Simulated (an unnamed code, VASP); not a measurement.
## CO in VASP and in the unnamed code

```
C O
1.0
     6.09783    0.00000    0.00000
     0.00000    6.09783    0.00000
     0.00000    0.00000    6.09783
C O
4 4
Direct
  0.96615 0.96615 0.96615
  0.53385 0.03385 0.46615
  0.46615 0.53385 0.03385
  0.03385 0.46615 0.53385
  0.07361 0.07361 0.07361
  0.42639 0.92639 0.57361
  0.57361 0.42639 0.92639
  0.92639 0.57361 0.42639
```

Alike in both runs: functional PBE; k mesh 4 × 4 × 4; occupations gaussian, width 0.02 eV; no spin polarisation.

The unnamed code relaxed the structure, and its values are those at the end. VASP's run is a single point on that final structure, the one shown.

|  | VASP | unnamed code |
| --- | --- | --- |
| version | VASP 6.6.1 | unnamed code |
| potentials or method | VASP PAW PBE potentials, release 64 (C_h, O_h) | scalar-relativistic, plane waves, PAW |
| plane-wave cutoff (eV) | 1340 | 420 |
| valence electrons in the cell | 40 | 40 |

```csv
,VASP,unnamed code,unnamed code less VASP
gap on the k mesh at the Fermi level (eV),6.31,6.30,-0.009
least direct gap on the mesh (eV),6.32,6.31,-0.009
pressure (GPa),-0.1,0.0,+0.09
rms of the force components (eV/Å),0.012,0.001,-0.0111
```

Cost of the runs:

- unnamed code: 83 s of wall time on 1 thread of an Arm Neoverse V1, started by `dft run input.yaml --threads 1 --pin off --max-ram 2560MiB --backend cpu --events-out ev --progress --plain --runs-dir out`.

Each run was timed once on a shared host, so it is rough. The unnamed code's time covers its whole relaxation, of 13 steps. The unnamed code was a development build. These times show the scale of the cost.
